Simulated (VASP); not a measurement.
# Tb3Si2F (P6/mmm) in VASP: relaxation of cell and atoms with PBE

Aim: the relaxation of cell and atoms of Tb3Si2F with PBE.

Program: VASP 6.6.1. These are calculated values, not measurements. Logs are shortened: lines on timing, memory, paths and dates and some standing lists are left out, and cuts for length are marked.

## 1. The cell of the first run

It takes space group P6/mmm (No. 191, hexagonal). Conventional cell: a = 7.450 Å, b = 7.450 Å, c = 3.795 Å, α = 90.00°, β = 90.00°, γ = 120.00°. Within 3.8 Å of Tb (site symmetry mmm) lie 4 Si at 2.87 Å and 6 Tb at 3.73 to 3.79 Å. Si (site symmetry -6m2) has 6 Tb at 2.87 Å and 2 Si at 3.79 Å within 3.8 Å. F (site symmetry 6/mmm) has 2 F at 3.79 Å and 12 Tb at 4.18 Å and 6 Si at 4.30 Å within 5.0 Å.

The cell was generated, and may not be a known phase.

## 2. Relaxation of cell and atoms, PBE

The input, INCAR:

```
SYSTEM = Tb3Si2F
PREC     = Accurate       ! precision mode
ENCUT    = 600            ! plane-wave cutoff, eV
EDIFF    = 1E-7           ! SCF threshold, eV
ISMEAR   = 0              ! smearing method
SIGMA    = 0.1            ! smearing width, eV
LREAL    = .FALSE.        ! projectors in reciprocal space
LASPH    = .TRUE.         ! aspherical terms in the spheres
NELM     = 200            ! most SCF steps
ALGO     = Normal         ! electronic algorithm
ISIF     = 3              ! what is computed and relaxed
LWAVE    = .FALSE.        ! write WAVECAR
LCHARG   = .FALSE.        ! write CHGCAR
GGA      = PE             ! functional
IBRION   = 2              ! ionic algorithm
NSW      = 100            ! ionic steps
EDIFFG   = -0.01          ! ionic threshold
GGA_COMPAT= .FALSE.      
NELMIN   = 4            
LMAXMIX  = 6              ! l up to which the mixer works
```

The input, KPOINTS:

```
regular mesh
0
G
  6 6 10
  0 0 0
```

The input, POSCAR:

```
Tb3Si2F
1.0
    7.4501957212      0.0000000000      0.0000000000
   -3.7250978606      6.4520587578      0.0000000000
    0.0000000000      0.0000000000      3.7945526411
Tb Si F
3 2 1
Direct
    0.5000000000      0.0000000000      0.5000000000
    0.0000000000      0.5000000000      0.5000000000
    0.5000000000      0.5000000000      0.5000000000
    0.6666666667      0.3333333333      0.0000000000
    0.3333333333      0.6666666667      0.0000000000
    0.0000000000      0.0000000000      0.0000000000
```

Potentials or basis: VASP PAW PBE potentials, release 64 (Tb_3, Si, F), 4f in core.

Command:

```sh
$ cat potpaw_PBE.64/Tb_3/POTCAR potpaw_PBE.64/Si/POTCAR potpaw_PBE.64/F/POTCAR > POTCAR
$ mpirun -np 1 vasp_std > vasp.out
```

OUTCAR:

```text
SYSTEM = Tb3Si2F
   PREC = Accurate
   ENCUT = 600
   EDIFF = 1E-7
   ISMEAR = 0
   LREAL = .FALSE.
   LASPH = .TRUE.
   NELM = 200
   ISIF = 3
   GGA = PE
   IBRION = 2
   NSW = 100
   EDIFFG = -0.01
   NELMIN = 4

 ion  position               nearest neighbor table
   1  0.500  0.000  0.500-   4 2.87   5 2.87   4 2.87   5 2.87   2 3.73   3 3.73   3 3.73   2 3.73

   2  0.000  0.500  0.500-   4 2.87   5 2.87   4 2.87   5 2.87   3 3.73   3 3.73   1 3.73   1 3.73

   3  0.500  0.500  0.500-   4 2.87   5 2.87   4 2.87   5 2.87   2 3.73   2 3.73   1 3.73   1 3.73

   4  0.667  0.333  0.000-   2 2.87   2 2.87   1 2.87   1 2.87   3 2.87   3 2.87
   5  0.333  0.667  0.000-   2 2.87   2 2.87   1 2.87   1 2.87   3 2.87   3 2.87
   6  0.000  0.000  0.000-

  LATTYP: Found a hexagonal cell.
 ALAT       =     7.4501957212
 C/A-ratio  =     0.5093225444

  Lattice vectors:

 A1 = (   7.4501957212,   0.0000000000,   0.0000000000)
 A2 = (  -3.7250978606,   6.4520587578,   0.0000000000)
 A3 = (   0.0000000000,   0.0000000000,   3.7945526411)

Analysis of symmetry for initial positions (statically):
=====================================================================
 Subroutine PRICEL returns:
 Original cell was already a primitive cell.

 Routine SETGRP: Setting up the symmetry group for a
 hexagonal supercell.

 Subroutine GETGRP returns: Found 24 space group operations
 (whereof 24 operations were pure point group operations)
 out of a pool of 24 trial point group operations.

The static configuration has the point symmetry D_6h.

Analysis of symmetry for dynamics (positions and initial velocities):
=====================================================================
 Subroutine PRICEL returns:
 Original cell was already a primitive cell.

 Routine SETGRP: Setting up the symmetry group for a
 hexagonal supercell.

 Subroutine GETGRP returns: Found 24 space group operations
 (whereof 24 operations were pure point group operations)
 out of a pool of 24 trial point group operations.

The dynamic configuration has the point symmetry D_6h.

 Subroutine INISYM returns: Found 24 space group operations
 (whereof 24 operations are pure point group operations),
 and found     1 'primitive' translations

----------------------------------------------------------------------------------------

                                     Primitive cell

  volume of cell :     182.4007

  direct lattice vectors                    reciprocal lattice vectors
     7.450195721  0.000000000  0.000000000     0.134224662  0.077494645  0.000000000
    -3.725097861  6.452058758  0.000000000     0.000000000  0.154989289  0.000000000
     0.000000000  0.000000000  3.794552641     0.000000000  0.000000000  0.263535677

  length of vectors
     7.450195721  7.450195721  3.794552641     0.154989289  0.154989289  0.263535677

  position of ions in fractional coordinates (direct lattice)
     0.500000000  0.000000000  0.500000000
     1.000000000  0.500000000  0.500000000
     0.500000000  0.500000000  0.500000000
     0.666666667  0.333333333  0.000000000
     0.333333333  0.666666667  0.000000000
     0.000000000  0.000000000  0.000000000

  ion indices of the primitive-cell ions
   primitive index   ion index
                 1           1
                 2           2
                 3           3
                 4           4
                 5           5
                 6           6

----------------------------------------------------------------------------------------

 KPOINTS: regular mesh

Automatic generation of k-mesh.
 Grid dimensions read from file:
 generate k-points for:    6    6   10

 Generating k-lattice:

  Cartesian coordinates                     Fractional coordinates (reciprocal lattice)
     0.022370777  0.012915774  0.000000000     0.166666667  0.000000000  0.000000000
     0.000000000  0.025831548  0.000000000     0.000000000  0.166666667  0.000000000
     0.000000000  0.000000000  0.026353568     0.000000000  0.000000000  0.100000000

  Length of vectors
     0.025831548  0.025831548  0.026353568

  Shift w.r.t. Gamma in fractional coordinates (k-lattice)
     0.000000000  0.000000000  0.000000000

 Subroutine IBZKPT returns following result:
 ===========================================

 Found     42 irreducible k-points:

 Following reciprocal coordinates:
            Coordinates               Weight
  0.000000  0.000000  0.000000      1.000000
  0.166667  0.000000  0.000000      6.000000
  0.333333 -0.000000  0.000000      6.000000
  0.500000 -0.000000  0.000000      3.000000
  0.166667  0.166667  0.000000      6.000000
  0.333333  0.166667  0.000000     12.000000
[... 16 lines left out ...]
  0.166667  0.000000  0.300000     12.000000
  0.333333 -0.000000  0.300000     12.000000
 [... further k-points ...]
   k-points           NKPTS =     42   k-points in BZ     NKDIM =     42   number of bands    NBANDS=     25
   number of dos      NEDOS =    301   number of ions     NIONS =      6
   total plane-waves  NPLWV = 108000
   dimension x,y,z NGX =    60 NGY =   60 NGZ =   30
   dimension x,y,z NGXF=   120 NGYF=  120 NGZF=   60
   ions per type =               3   2   1
   NGX,Y,Z   is equivalent  to a cutoff of  13.39, 13.39, 13.14 a.u.
   NGXF,Y,Z  is equivalent  to a cutoff of  26.78, 26.78, 26.29 a.u.
 SYSTEM =  Tb3Si2F
   PREC   = accura    normal or accurate (medium, high low for compatibility)
   ISTART =      0    job   : 0-new  1-cont  2-samecut
   ICHARG =      2    charge: 1-file 2-atom 10-const
   ISPIN  =      1    spin polarized calculation?
   LNONCOLLINEAR =      F non collinear calculations
   LSORBIT =      F    spin-orbit coupling
   LASPH  =      T    aspherical Exc in radial PAW
   ENCUT  =  600.0 eV  44.10 Ry    6.64 a.u.  14.88 14.88  7.58*2*pi/ulx,y,z
   NELM   =    200;   NELMIN=  4; NELMDL= -5     # of ELM steps
   EDIFF  = 0.1E-06   stopping-criterion for ELM
   LREAL  =      F    real-space projection
   EDIFFG = -.1E-01   stopping-criterion for IOM
   NSW    =    100    number of steps for IOM
   IBRION =      2    ionic relax: 0-MD 1-quasi-New 2-CG
   NFREE  =      1    steps in history (QN), initial steepest desc. (CG)
   ISIF   =      3    stress and relaxation
   ISYM   =      2    0-nonsym 1-usesym 2-fastsym
   POTIM  = 0.5000    time-step for ionic-motion
   TEBEG  =    0.0;   TEEND  =   0.0 temperature during run
   PSTRESS=    0.0 pullay stress
   NELECT =      42.0000    total number of electrons
   NUPDOWN=      -1.0000    fix difference up-down
   EMIN   =  10.00;   EMAX   =-10.00  energy-range for DOS
   EFERMI =   0.00;   METHOD = LEGACY
   ISMEAR =     0;   SIGMA  =   0.10  broadening in eV -4-tet -1-fermi 0-gaus
   EFERMI_NEDOS =   21; number of points for ismear=-14 and -15
   IALGO  =     38    algorithm
   IMIX   =      4    mixing-type and parameters
     AMIX     =   0.40;   BMIX     =  1.00
     AMIX_MAG =   1.60;   BMIX_MAG =  1.00
  volume/ion in A,a.u.               =      30.40       205.15
  Fermi-wavevector in a.u.,A,eV,Ry     =   1.003419  1.896187 13.699027  1.006850
  Thomas-Fermi vector in A             =   2.135970
   LORBIT       =      0    0 simple, 1 ext, 2 COOP (PROOUT), +10 PAW based schemes
   GGA     = PE    functional components
   LHFCALC =     F    Hartree Fock is set to
   AEXX    =    0.0000 exact exchange contribution
   IVDW    =     0    specifies the selected vdW correction
   LEPSILON=     F    determine dielectric tensor
   LRPA    =     F    only Hartree local field effects (RPA)
 conjugate gradient relaxation of ions
 non-spin polarized calculation
 Gauss-broadening in eV      SIGMA  =   0.10
  energy-cutoff  :      600.00
  volume of cell :      182.40
 maximum number of plane-waves:      6132
 NGX is ok and might be reduce to    60
   NGX = 29   NGY = 29   NGZ = 15

--------------------------------------- Ionic step        1  -------------------------------------------

 number of electron      42.0000013 magnetization

 Free energy of the ion-electron system (eV)
  ---------------------------------------------------
  ext. energy  EPLUGINS =         0.00000000
  ---------------------------------------------------
  free energy    TOTEN  =       -29.43214338 eV

  energy without entropy =      -29.43012772  energy(sigma->0) =      -29.43113555

------------------------ aborting loop because EDIFF is reached ----------------------------------------

  FORCE on cell =-STRESS in cart. coord.  units (eV):
  Direction    XX          YY          ZZ          XY          YZ          ZX
  --------------------------------------------------------------------------------------
  -------------------------------------------------------------------------------------
  Total        0.2313430      0.2313430     -0.2535064      0.0000000     -0.0000000      0.0000000
  in kB        2.0320781      2.0320781     -2.2267578      0.0000000     -0.0000000      0.0000000
  external PRESSURE =       0.6124661 kB  Pullay stress =       0.0000000 kB
[... 65 lines left out ...]
  energy  without entropy=      -29.4312999712  energy(sigma->0) =      -29.43219207

--------------------------------------- Ionic step        3  -------------------------------------------

 number of electron      42.0000013 magnetization

 Free energy of the ion-electron system (eV)
  ---------------------------------------------------
  ext. energy  EPLUGINS =         0.00000000
  ---------------------------------------------------
  free energy    TOTEN  =       -29.43322786 eV

  energy without entropy =      -29.43155796  energy(sigma->0) =      -29.43239291

 E-fermi :   1.9086     XC(G=0):  -8.3761

 val. band max:        1.7755802789   @ k =   0.3333   0.1667   0.0000
 cond. band min:       1.9212772861   @ k =   0.0000   0.0000   0.5000
 fundamental gap:      0.1456970072
 Fermi energy:         1.9086255328

 k-point     1 :       0.0000    0.0000    0.0000
  band No.  band energies     occupation
      1     -21.4219      2.00000
      2     -21.4219      2.00000
      3     -21.2978      2.00000
      4     -21.1670      2.00000
      5     -20.8592      2.00000
      6     -20.8172      2.00000
[... 661 lines left out ...]
     24       2.9833      0.00000
     25       3.3944      0.00000

 [... further k-points ...]

------------------------ aborting loop because EDIFF is reached ----------------------------------------

  FORCE on cell =-STRESS in cart. coord.  units (eV):
  Direction    XX          YY          ZZ          XY          YZ          ZX
  --------------------------------------------------------------------------------------
  -------------------------------------------------------------------------------------
  Total       -0.0069644     -0.0069644     -0.0165149     -0.0000000     -0.0000000      0.0000000
  in kB       -0.0610134     -0.0610134     -0.1446838     -0.0000000     -0.0000000      0.0000000
  external PRESSURE =      -0.0889035 kB  Pullay stress =       0.0000000 kB
[... 21 lines left out ...]
  FREE ENERGIE OF THE ION-ELECTRON SYSTEM (eV)
  ---------------------------------------------------
  free  energy   TOTEN  =       -29.4332278606 eV

  energy  without entropy=      -29.4315579571  energy(sigma->0) =      -29.43239291

 reached required accuracy - stopping structural energy minimisation
```

Run time: 11 min. Hardware: 1 thread of Intel Xeon Platinum 8259CL at 2.50GHz (Skylake/Cascade Lake), shared host; peak memory 0.48 GiB.

What came out:

- Free energy: -29.4332 eV
- Relaxed volume: 30.48 Å³/atom
- Relaxed cell: a = 7.472 Å, b = 7.472 Å, c = 3.782 Å, α = 90.00°, β = 90.00°, γ = 120.00°
- Space group after relaxing (to 0.1 Å): P6/mmm (No. 191)
- Energy gained by relaxing: 0.2 meV/atom
- Ionic steps: 3
- Pressure after relaxing: 0.0 GPa
- Band gap on the k mesh: zero (bands 21 and 22 overlap by 0.03 eV)

The path:
```tsv
step	energy change (eV)	largest force (eV/Å)	pressure (GPa)	volume (Å³)
1	0.0000	0.0000	0.06	182.40
2	-0.0009	0.0000	0.01	182.71
3	-0.0011	0.0000	-0.01	182.88
```

Final structure:
```yaml
crystal:
  lattice:
    - [7.47196, 0.00000, 0.00000]
    - [-3.73598, 6.47091, 0.00000]
    - [0.00000, 0.00000, 3.78241]
  atoms:
    - { symbol: Tb, position: [0.50000, 0.00000, 0.50000] }
    - { symbol: Tb, position: [0.00000, 0.50000, 0.50000] }
    - { symbol: Tb, position: [0.50000, 0.50000, 0.50000] }
    - { symbol: Si, position: [0.66667, 0.33333, 0.00000] }
    - { symbol: Si, position: [0.33333, 0.66667, 0.00000] }
    - { symbol: F, position: [0.00000, 0.00000, 0.00000] }
```

Caveat: spin-orbit coupling is left out, which moves the levels of the heavy elements; the 4f electrons are frozen in the core, so they carry no moment and show no levels; the run has no spin polarisation.

The gap in the log of VASP goes by the Fermi energy; the results here count the filled bands.